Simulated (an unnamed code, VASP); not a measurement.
## One calculation of Sn, two programs

```xyz
2
Lattice="0.0000 3.2456 3.1482 3.2456 0.0000 3.1482 3.2456 3.2456 0.0000" Properties=species:S:1:pos:R:3 pbc="T T T"
Sn    3.2456    3.2456    3.1482
Sn    4.8684    4.8684    4.7223
```

Change from the starting cell: strain +0.000 along x and y, -0.030 along z, atoms carried along.

Alike in both runs: task single point; functional PBE; k mesh 12 × 12 × 12; occupations gaussian, width 0.15 eV; no spin polarisation.

|  | VASP | unnamed code |
| --- | --- | --- |
| version | VASP 6.6.1 | unnamed code |
| potentials or method | VASP PAW PBE potentials, release 64 (Sn_d) | scalar-relativistic, plane waves, PAW |
| plane-wave cutoff (eV) | 520 | 420 |
| valence electrons in the cell | 28 | 28 |

```tsv
	VASP	unnamed code	unnamed code less VASP
pressure (GPa)	4.8	4.9	+0.07
traceless stress, the component that is largest in VASP (GPa)	0.55	0.55	0.000
```

Run times:

|  | VASP | unnamed code |
| --- | --- | --- |
| wall time | not given | 20 s |
| run on | 1 core | 1 thread |
| processor | Intel Xeon 6975P-C (Granite Rapids) | Intel Xeon Platinum 8259CL (Skylake/Cascade Lake) |
| launch command | `mpirun -np 1 vasp_std > vasp.out` | `dft run input.yaml --threads 1 --pin off --max-ram 2560MiB --backend cpu --events-out ev --progress --plain --runs-dir out` |

Each run was timed once on a host shared with other jobs, which can slow it. A time includes anything else that the run computed. The unnamed code was a development build. These times show the scale of the cost.
